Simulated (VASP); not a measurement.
Input of a VASP 6.6.1 run:

File POSCAR:

```
AlFe
1.0
    2.7913299312      0.0000000000      0.0000000000
    0.0000000000      2.7913299312      0.0000000000
    0.0000000000      0.0000000000      2.7913299312
Fe Al
1 1
Direct
    0.0000000000      0.0000000000      0.0000000000
    0.5000000000      0.5000000000      0.5000000000
```

INCAR.step1

```
SYSTEM = AlFe
PREC = Accurate
ENCUT = 520
EDIFF = 1E-5
ISMEAR = -1
SIGMA = 0.1
LREAL = .False.
LASPH = .True.
NELM = 100
ALGO = Normal
ISIF = 2
LWAVE = .True.
GGA = PE
NBANDS = 12
```

Contents of INCAR.step2:

```
SYSTEM = AlFe
PREC = Accurate
ENCUT = 520
EDIFF = 1E-6
ISMEAR = -1
SIGMA = 0.1
LREAL = .False.
LASPH = .True.
NELM = 100
ALGO = Normal
ISIF = 2
LWAVE = .False.
LCHARG = .True.
GGA = PE
LHFCALC = .True.
HFSCREEN = 0.2079
PRECFOCK = Normal
LELF = .True.
LVHAR = .True.
ISTART = 1
NBANDS = 12
```

The input KPOINTS:

```
Automatic mesh
0
Gamma
  4 4 4
  0 0 0
```

Potentials or basis: VASP PAW PBE potentials, release 64 (Fe, Al).

Launch:

```sh
$ cat potpaw_PBE.64/Fe/POTCAR potpaw_PBE.64/Al/POTCAR > POTCAR
$ cp INCAR.step1 INCAR
$ mpirun -np 1 vasp_std > vasp.out
$ cp INCAR.step2 INCAR
$ mpirun -np 1 vasp_std > vasp.out
```

Problem. Predict the pressure.

Solution. 6.2 GPa.

Problem. Predict the band gap on the k mesh.

Solution. Zero (an odd number of electrons rules out a gap without spin polarisation).

Caveat: the k points lie up to 0.56 Å⁻¹ apart, too coarse for converged energies and pressures of a metal; the PAW data sets were made with another functional, which shifts forces and pressure a little; the run has no spin polarisation. Spin polarisation is off, so any magnetic state and its effect on volume and gap are missing.

Time and hardware: a run of the HSE06 single point behind this (2 atoms in its input) took 2.6 min of wall time on one MPI rank of AMD EPYC 7R43 (Zen 3). The host was shared, so the time is rough.
